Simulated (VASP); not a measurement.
# HfB (Fm-3m) in VASP: further runs

HfB is run at these levels: PBE; tasks: single point.

All numbers are computed with VASP 6.6.1; they aren't measurements. Logs are shortened: lines on timing, memory, paths and dates and some standing lists are left out, and cuts for length are marked.

### Step 1. The cell of the first run

It takes space group Fm-3m (No. 225, cubic). The conventional cell has a = 4.620 Å, b = 4.620 Å, c = 4.620 Å, α = 90.00°, β = 90.00°, γ = 90.00°. Hf (site symmetry m-3m) has 6 B at 2.31 Å within 3.1 Å. B (site symmetry m-3m) has 6 Hf at 2.31 Å within 3.1 Å.

### Step 2. Single point, PBE, non-collinear spin, zero start, spin-orbit coupling

Input file INCAR:

```
ALGO = Normal
EDIFF = 1E-6
ENCUT = 500
GGA = PE
GGA_COMPAT = False
ISIF = 2
ISMEAR = 0
LASPH = True
LCHARG = False
LMAXMIX = 4
LNONCOLLINEAR = True
LORBIT = 11
LORBMOM = True
LREAL = False
LSORBIT = True
LWAVE = False
MAGMOM = 0 0 0 0 0 0
NBANDS = 25
NELM = 200
PREC = Accurate
SIGMA = 0.05
```

Input file KPOINTS:

```
k-points
0
Gamma
  10 10 10
```

Input file POSCAR:

```
HfB
1.0
    0.0000000000      2.3100005622      2.3100005622
    2.3100005622      0.0000000000      2.3100005622
    2.3100005622      2.3100005622      0.0000000000
Hf B
1 1
Direct
    0.5000000000      0.5000000000      0.5000000000
    0.0000000000      0.0000000000      0.0000000000
```

Potentials or basis: VASP PAW PBE potentials, release 64 (Hf_pv, B).

Started as:

```console
cat potpaw_PBE.64/Hf_pv/POTCAR potpaw_PBE.64/B/POTCAR > POTCAR
mpirun -np 1 vasp_ncl > vasp.out
```

OUTCAR:

```text
EDIFF = 1E-6
   ENCUT = 500
   GGA = PE
   ISIF = 2
   ISMEAR = 0
   LASPH = True
   LNONCOLLINEAR = True
   LORBIT = 11
   LREAL = False
   LSORBIT = True
   NELM = 200
   PREC = Accurate

 ion  position               nearest neighbor table
   1  0.500  0.500  0.500-   2 2.31   2 2.31   2 2.31   2 2.31   2 2.31   2 2.31
   2  0.000  0.000  0.000-   1 2.31   1 2.31   1 2.31   1 2.31   1 2.31   1 2.31

  LATTYP: Found a face centered cubic cell.
 ALAT       =     4.6200011244

  Lattice vectors:

 A1 = (   0.0000000000,   2.3100005622,   2.3100005622)
 A2 = (   2.3100005622,   0.0000000000,   2.3100005622)
 A3 = (   2.3100005622,   2.3100005622,   0.0000000000)

Analysis of symmetry for initial positions (statically):
=====================================================================
 Subroutine PRICEL returns:
 Original cell was already a primitive cell.

 Routine SETGRP: Setting up the symmetry group for a
 face centered cubic supercell.

 Subroutine GETGRP returns: Found 48 space group operations
 (whereof 48 operations were pure point group operations)
 out of a pool of 48 trial point group operations.

The static configuration has the point symmetry O_h .

Analysis of symmetry for dynamics (positions and initial velocities):
=====================================================================
 Subroutine PRICEL returns:
 Original cell was already a primitive cell.

 Routine SETGRP: Setting up the symmetry group for a
 face centered cubic supercell.

 Subroutine GETGRP returns: Found 48 space group operations
 (whereof 48 operations were pure point group operations)
 out of a pool of 48 trial point group operations.

The dynamic configuration has the point symmetry O_h .

Analysis of structural, dynamic, and magnetic symmetry:
=====================================================================
 Subroutine PRICEL returns:
 Original cell was already a primitive cell.

 Routine SETGRP: Setting up the symmetry group for a
 face centered cubic supercell.

 Subroutine GETGRP returns: Found 48 space group operations
 (whereof 48 operations were pure point group operations)
 out of a pool of 48 trial point group operations.

The overall configuration has the point symmetry O_h .

 Subroutine INISYM returns: Found 48 space group operations
 (whereof 48 operations are pure point group operations),
 and found     1 'primitive' translations

----------------------------------------------------------------------------------------

                                     Primitive cell

  volume of cell :      24.6528

  direct lattice vectors                    reciprocal lattice vectors
     0.000000000  2.310000562  2.310000562    -0.216450164  0.216450164  0.216450164
     2.310000562  0.000000000  2.310000562     0.216450164 -0.216450164  0.216450164
     2.310000562  2.310000562  0.000000000     0.216450164  0.216450164 -0.216450164

  length of vectors
     3.266834124  3.266834124  3.266834124     0.374902681  0.374902681  0.374902681

  position of ions in fractional coordinates (direct lattice)
     0.500000000  0.500000000  0.500000000
     0.000000000  0.000000000  0.000000000

  ion indices of the primitive-cell ions
   primitive index   ion index
                 1           1
                 2           2

----------------------------------------------------------------------------------------

 KPOINTS: k-points

Automatic generation of k-mesh.
 Grid dimensions read from file:
 generate k-points for:   10   10   10

 Generating k-lattice:

  Cartesian coordinates                     Fractional coordinates (reciprocal lattice)
    -0.021645016  0.021645016  0.021645016     0.100000000  0.000000000  0.000000000
     0.021645016 -0.021645016  0.021645016     0.000000000  0.100000000  0.000000000
     0.021645016  0.021645016 -0.021645016     0.000000000  0.000000000  0.100000000

  Length of vectors
     0.037490268  0.037490268  0.037490268

  Shift w.r.t. Gamma in fractional coordinates (k-lattice)
     0.000000000  0.000000000  0.000000000

 Subroutine IBZKPT returns following result:
 ===========================================

 Found     47 irreducible k-points:

 Following reciprocal coordinates:
            Coordinates               Weight
  0.000000  0.000000  0.000000      1.000000
  0.100000  0.000000  0.000000      8.000000
  0.200000  0.000000  0.000000      8.000000
  0.300000  0.000000  0.000000      8.000000
[... 37 lines left out ...]
   ENCUT  =  500.0 eV  36.75 Ry    6.06 a.u.   5.96  5.96  5.96*2*pi/ulx,y,z
   NELM   =    200;   NELMIN=  2; NELMDL= -5     # of ELM steps
   EDIFF  = 0.1E-05   stopping-criterion for ELM
   LREAL  =      F    real-space projection
   EDIFFG = 0.1E-04   stopping-criterion for IOM
   NSW    =      0    number of steps for IOM
   IBRION =     -1    ionic relax: 0-MD 1-quasi-New 2-CG
   NFREE  =      0    steps in history (QN), initial steepest desc. (CG)
   ISIF   =      2    stress and relaxation
   ISYM   =      2    0-nonsym 1-usesym 2-fastsym
   POTIM  = 0.5000    time-step for ionic-motion
   TEBEG  =    0.0;   TEEND  =   0.0 temperature during run
   PSTRESS=    0.0 pullay stress
   NELECT =      13.0000    total number of electrons
   NUPDOWN=      -1.0000    fix difference up-down
   EMIN   =  10.00;   EMAX   =-10.00  energy-range for DOS
   EFERMI =   0.00;   METHOD = LEGACY
   ISMEAR =     0;   SIGMA  =   0.05  broadening in eV -4-tet -1-fermi 0-gaus
   EFERMI_NEDOS =   21; number of points for ismear=-14 and -15
   IALGO  =     38    algorithm
   IMIX   =      4    mixing-type and parameters
     AMIX     =   0.40;   BMIX     =  1.00
     AMIX_MAG =   1.60;   BMIX_MAG =  1.00
  volume/ion in A,a.u.               =      12.33        83.18
  Fermi-wavevector in a.u.,A,eV,Ry     =   1.322616  2.499382 23.800860  1.749314
  Thomas-Fermi vector in A             =   2.452284
   LORBIT       =     11    0 simple, 1 ext, 2 COOP (PROOUT), +10 PAW based schemes
   GGA     = PE    functional components
   LHFCALC =     F    Hartree Fock is set to
   AEXX    =    0.0000 exact exchange contribution
   IVDW    =     0    specifies the selected vdW correction
   LEPSILON=     F    determine dielectric tensor
   LRPA    =     F    only Hartree local field effects (RPA)
 Gauss-broadening in eV      SIGMA  =   0.05
  energy-cutoff  :      500.00
  volume of cell :       24.65
 maximum number of plane-waves:      1272
   NGX = 11   NGY = 11   NGZ = 11

 number of electron      13.0000000 magnetization       0.0000000      0.0000000      0.0000000

 number of electron      13.0000002 magnetization       0.0000000     -0.0000000     -0.0000000

 number of electron      13.0000002 magnetization      -0.0000000      0.0000000      0.0000000

 Free energy of the ion-electron system (eV)
  ---------------------------------------------------
  ext. energy  EPLUGINS =         0.00000000
  ---------------------------------------------------
  free energy    TOTEN  =       -17.82389893 eV

  energy without entropy =      -17.82174511  energy(sigma->0) =      -17.82282202

 E-fermi :   5.1106     XC(G=0): -12.3063

 val. band max:        5.0955640883   @ k =  -0.2000   0.1000   0.0000
 cond. band min:       5.1230495415   @ k =   0.5000   0.3000   0.1000
 fundamental gap:      0.0274854533
 Fermi energy:         5.1105665484

 k-point     1 :       0.0000    0.0000    0.0000
  band No.  band energies     occupation
      1     -27.9726      1.00000
      2     -27.9726      1.00000
      3     -20.9560      1.00000
      4     -20.9560      1.00000
      5     -20.9560      1.00000
      6     -20.9560      1.00000
[... 661 lines left out ...]
     24      17.5806      0.00000
     25      18.0703      0.00000

 [... further k-points ...]
[... 5 lines left out ...]
  --------------------------------------------------------------------------------------
  -------------------------------------------------------------------------------------
  Total        4.5888361      4.5888361      4.5888361      0.0000000     -0.0000000      0.0000000
  in kB      298.2269432    298.2269432    298.2269432      0.0000000     -0.0000000      0.0000000
  external PRESSURE =     298.2269432 kB  Pullay stress =       0.0000000 kB

 VOLUME and BASIS-vectors are now :
 -----------------------------------------------------------------------------
  energy-cutoff  :      500.00
  volume of cell :       24.65
      direct lattice vectors                 reciprocal lattice vectors
     0.000000000  2.310000562  2.310000562    -0.216450164  0.216450164  0.216450164
     2.310000562  0.000000000  2.310000562     0.216450164 -0.216450164  0.216450164
     2.310000562  2.310000562  0.000000000     0.216450164  0.216450164 -0.216450164

 POSITION                                       TOTAL-FORCE (eV/Angst)
 -----------------------------------------------------------------------------------
      2.31000      2.31000      2.31000        -0.000000      0.000000     -0.000000
      0.00000      0.00000      0.00000         0.000000     -0.000000      0.000000
 -----------------------------------------------------------------------------------
    total drift:                               -0.000000     -0.000000     -0.000000

  FREE ENERGIE OF THE ION-ELECTRON SYSTEM (eV)
  ---------------------------------------------------
  free  energy   TOTEN  =       -17.8238989298 eV

  energy  without entropy=      -17.8217451074  energy(sigma->0) =      -17.82282202

 orbital moment (x)

 # of ion     p       d       tot
 ----------------------------------------
  1        -0.000  -0.000  -0.000
  2         0.000   0.000   0.000
 ----------------------------------------
           -0.000  -0.000  -0.000

 orbital moment (y)

 # of ion     p       d       tot
 ----------------------------------------
  1        -0.000   0.000  -0.000
  2         0.000   0.000   0.000
 ----------------------------------------
           -0.000   0.000  -0.000

 orbital moment (z)

 # of ion     p       d       tot
 ----------------------------------------
  1         0.000   0.000   0.000
  2        -0.000   0.000  -0.000
 ----------------------------------------
           -0.000   0.000   0.000

 Spin-Orbit-Coupling matrix elements

 Ion:    1  E_soc:     -1.3473154
 l=   1
     0.0000000    -0.2169652    -0.2169652
    -0.2169652     0.0000000    -0.2169652
    -0.2169652    -0.2169652     0.0000000
 l=   2
     0.0000000    -0.0015958     0.0000000    -0.0015958    -0.0059916
    -0.0015958     0.0000000    -0.0044937    -0.0015958    -0.0014979
     0.0000000    -0.0044937     0.0000000    -0.0044937     0.0000000
    -0.0015958    -0.0015958    -0.0044937     0.0000000    -0.0014979
    -0.0059916    -0.0014979     0.0000000    -0.0014979     0.0000000
 l=   3
     0.0000000     0.0000000     0.0000000     0.0000000     0.0000000     0.0000000     0.0000000
     0.0000000     0.0000000     0.0000000     0.0000000     0.0000000     0.0000000     0.0000000
     0.0000000     0.0000000     0.0000000     0.0000000     0.0000000     0.0000000     0.0000000
     0.0000000     0.0000000     0.0000000     0.0000000     0.0000000     0.0000000     0.0000000
     0.0000000     0.0000000     0.0000000     0.0000000     0.0000000     0.0000000     0.0000000
     0.0000000     0.0000000     0.0000000     0.0000000     0.0000000     0.0000000     0.0000000
     0.0000000     0.0000000     0.0000000     0.0000000     0.0000000     0.0000000     0.0000000

 Ion:    2  E_soc:      0.0000319
 l=   1
     0.0000000     0.0000053     0.0000053
     0.0000053     0.0000000     0.0000053
     0.0000053     0.0000053     0.0000000
 l=   2
     0.0000000     0.0000000     0.0000000     0.0000000     0.0000000
     0.0000000     0.0000000     0.0000000     0.0000000     0.0000000
     0.0000000     0.0000000     0.0000000     0.0000000     0.0000000
     0.0000000     0.0000000     0.0000000     0.0000000     0.0000000
     0.0000000     0.0000000     0.0000000     0.0000000     0.0000000
 l=   3
     0.0000000     0.0000000     0.0000000     0.0000000     0.0000000     0.0000000     0.0000000
     0.0000000     0.0000000     0.0000000     0.0000000     0.0000000     0.0000000     0.0000000
     0.0000000     0.0000000     0.0000000     0.0000000     0.0000000     0.0000000     0.0000000
     0.0000000     0.0000000     0.0000000     0.0000000     0.0000000     0.0000000     0.0000000
     0.0000000     0.0000000     0.0000000     0.0000000     0.0000000     0.0000000     0.0000000
     0.0000000     0.0000000     0.0000000     0.0000000     0.0000000     0.0000000     0.0000000
     0.0000000     0.0000000     0.0000000     0.0000000     0.0000000     0.0000000     0.0000000

 total charge

# of ion       s       p       d       tot
------------------------------------------
    1        0.355   6.718   1.882   8.955
    2        0.799   1.147   0.000   1.946
--------------------------------------------------
tot          1.154   7.865   1.882  10.901

 magnetization (x)

# of ion       s       p       d       tot
------------------------------------------
    1        0.000   0.000   0.000   0.000
    2       -0.000  -0.000   0.000  -0.000
--------------------------------------------------
tot         -0.000  -0.000   0.000   0.000

 magnetization (y)

# of ion       s       p       d       tot
------------------------------------------
    1        0.000  -0.000  -0.000  -0.000
    2        0.000  -0.000   0.000  -0.000
--------------------------------------------------
tot          0.000  -0.000  -0.000  -0.000

 magnetization (z)

# of ion       s       p       d       tot
------------------------------------------
    1        0.000   0.000   0.000   0.000
    2        0.000  -0.000   0.000  -0.000
--------------------------------------------------
tot          0.000  -0.000   0.000   0.000
```

Wall time 49 s (1 thread of Intel Xeon 8481C, shared host); peak memory 0.22 GiB.

What came out:

| Property | Result |
| --- | --- |
| Free energy | -17.8239 eV |
| Pressure | 29.8 GPa |
| Net moment | 0.00 μB per cell |
| Valence electrons inside the program's atomic spheres | Hf 8.96; B 1.95 |

Moments on the atoms (μB; x, y, z):
```
Hf  0.00 0.00 0.00
B   0.00 0.00 0.00
```

Caveat: the cell stands under pressure.

### Step 3. Single point, PBE, non-collinear spin, zero start, spin-orbit coupling (12.94 Å³/atom)

This run uses another cell than the first one, of 12.94 Å³/atom.

Input file INCAR:

```
SYSTEM = HfB
  ALGO = Normal
  EDIFF = 1E-6
  ENCUT = 500
  GGA = PE
  GGA_COMPAT = .False.
  ISIF = 2
  ISMEAR = 0
  LASPH = .True.
  LCHARG = .False.
  LMAXMIX = 4
  LNONCOLLINEAR = .True.
  LORBIT = 11
  LORBMOM = .True.
  LREAL = .False.
  LSORBIT = .True.
  LWAVE = .False.
  MAGMOM = 0 0 0 0 0 0
  NBANDS = 25
  NELM = 200
  PREC = Accurate
  SIGMA = 0.05
```

Input file KPOINTS:

```
k-points
0
Gamma
  8 8 8
  0 0 0
```

Input file POSCAR:

```
HfB
1.0
    0.0000000000      2.3478761557      2.3478761557
    2.3478761557      0.0000000000      2.3478761557
    2.3478761557      2.3478761557      0.0000000000
Hf B
1 1
Direct
    0.5000000000      0.5000000000      0.5000000000
    0.0000000000      0.0000000000      0.0000000000
```

Potentials or basis: VASP PAW PBE potentials, release 64 (Hf_pv, B).

Started as:

```console
cat potpaw_PBE.64/Hf_pv/POTCAR potpaw_PBE.64/B/POTCAR > POTCAR
mpirun -np 1 vasp_ncl > vasp.out
```

Wall time 34 s (1 thread of AMD EPYC (Zen 4), shared host); peak memory 0.18 GiB.

It converged, with:

```
Free energy                                           : -18.0024 eV
Pressure                                              : 17.7 GPa
Net moment                                            : 0.00 μB per cell
Valence electrons inside the program's atomic spheres : Hf 8.80; B 1.90
```

Moments on the atoms (μB; x, y, z):
```
Hf  0.00 0.00 0.00
B   0.00 0.00 0.00
```

Caveat: the cell stands under pressure.
